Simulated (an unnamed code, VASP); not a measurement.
## Two plane-wave programs on Mo2N

```xyz
3
Lattice="2.9930 0.0000 0.0000 -1.4965 2.5920 0.0000 0.0000 0.0000 30.0000" Properties=species:S:1:pos:R:3 pbc="T T T"
Mo    0.0000    1.7280   16.5080
Mo    1.4965    0.8640   13.4920
N     0.0000    0.0000   15.0000
```

Alike in both runs: task single point; functional PBE; dispersion D3(BJ); k mesh 18 × 18 × 1; occupations gaussian, width 0.1 eV; no spin polarisation.

|  | VASP | unnamed code |
| --- | --- | --- |
| version | VASP 6.6.1 | unnamed code |
| potentials or method | VASP PAW PBE potentials, release 64 (Mo_sv, N), cutoff 520 eV | scalar-relativistic, plane waves, PAW |
| valence electrons in the cell | 33 | 33 |

```tsv
	VASP	unnamed code	unnamed code less VASP
gap on the k mesh at the Fermi level (eV)	none	none	-
rms of the force components (eV/Å)	1.238	1.249	+0.0109
work function, face that differs most (eV)	4.97	4.97	+0.001
```

Atom by atom the forces differ by 0.011 eV/Å (rms over components). A gap of «none» marks a metal or a gap that the smearing closes.

How long it took:

|  | VASP | unnamed code |
| --- | --- | --- |
| wall time | not given | 5.6 s |
| run on | 1 core | 2 threads |
| processor | Intel Xeon 6975P-C (Granite Rapids) | Arm Neoverse V2 |
| launch command | `mpirun -np 1 vasp_std > vasp.out` | `dft run input.yaml --threads 2 --pin off --max-ram 6144MiB --backend cpu --events-out ev --progress --plain --runs-dir out` |

Each time is that of a single run on a shared host, so it is rough. A run may also have computed things that aren't shown. The unnamed code was a development build.
